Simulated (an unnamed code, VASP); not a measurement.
## SnSe in VASP and in the unnamed code

The input POSCAR:

```
SnSe
1.0
    0.0000000000      3.2953122788      3.2953122788
    3.2953122788      0.0000000000      3.2953122788
    3.2953122788      3.2953122788      0.0000000000
Sn Se
1 1
Direct
    0.0000000000      0.0000000000      0.0000000000
    0.2500000000      0.2500000000      0.2500000000
```

The input INCAR.step1:

```
PREC = Accurate
ENCUT = 520
ISMEAR = -1
SIGMA = 0.02
LREAL = F
LASPH = T
NELM = 60
NBANDS = 17
GGA = PE
ALGO = Normal
EDIFF = 1E-4
LWAVE = T
LCHARG = F
```

INCAR.step2

```
PREC = Accurate
ENCUT = 520
EDIFF = 1E-6
ISMEAR = -1
SIGMA = 0.02
LREAL = F
LASPH = T
NELM = 60
ALGO = Normal
ISIF = 2
LWAVE = F
LCHARG = F
METAGGA = R2SCAN
LMIXTAU = T
NBANDS = 17
ISTART = 1
```

The input KPOINTS:

```
Automatic mesh
0
Gamma
  6 6 6
```

Input for the unnamed code:

```yaml
crystal:
  lattice:
    - [0.0, 3.2953122788, 3.2953122788]
    - [3.2953122788, 0.0, 3.2953122788]
    - [3.2953122788, 3.2953122788, 0.0]
  atoms:
    - { symbol: Sn, position: [0.0, 0.0, 0.0] }
    - { symbol: Se, position: [0.25, 0.25, 0.25] }
kpoints:
  mp_grid: { grid: [6, 6, 6] }
hamiltonian:
  xc: r2scan
scf:
  occupations: { method: fermi_dirac, width: 0.02 }
  n_extra_bands: 4
output:
  forces: true
  stress: true
  eigenvalues: true
```

Alike in both runs: task single point; functional r2SCAN; k mesh 6 × 6 × 6; occupations fermi-dirac, width 0.02 eV; no spin polarisation.

```csv
,VASP,unnamed code
version,VASP 6.6.1,unnamed code
potentials or method,"VASP PAW PBE potentials, release 64 (Sn_d, Se)","plane waves, PAW"
plane-wave cutoff (eV),520,500
valence electrons in the cell,20,30
```

```tsv
	VASP	unnamed code	unnamed code less VASP
pressure (GPa)	2.2	2.2	0.00
```

VASP's potentials were made for PBE, not for r2SCAN. The functional is the same, so the differences come from potentials, cutoffs and numerics. VASP's potentials hold 20 valence electrons a cell and the unnamed code's 30, so a difference there can come from the potentials and not from the codes.

Cost of the runs:

- unnamed code: 3 s of wall time on 2 threads of an Arm Neoverse V2, started by `dft run input.yaml --threads 2 --pin off --max-ram 2764MiB --backend cpu --events-out ev --progress --plain --runs-dir out`.

Each run was timed once on a host shared with other jobs, which can slow it. A run may also have computed things that aren't shown. The unnamed code was a development build.
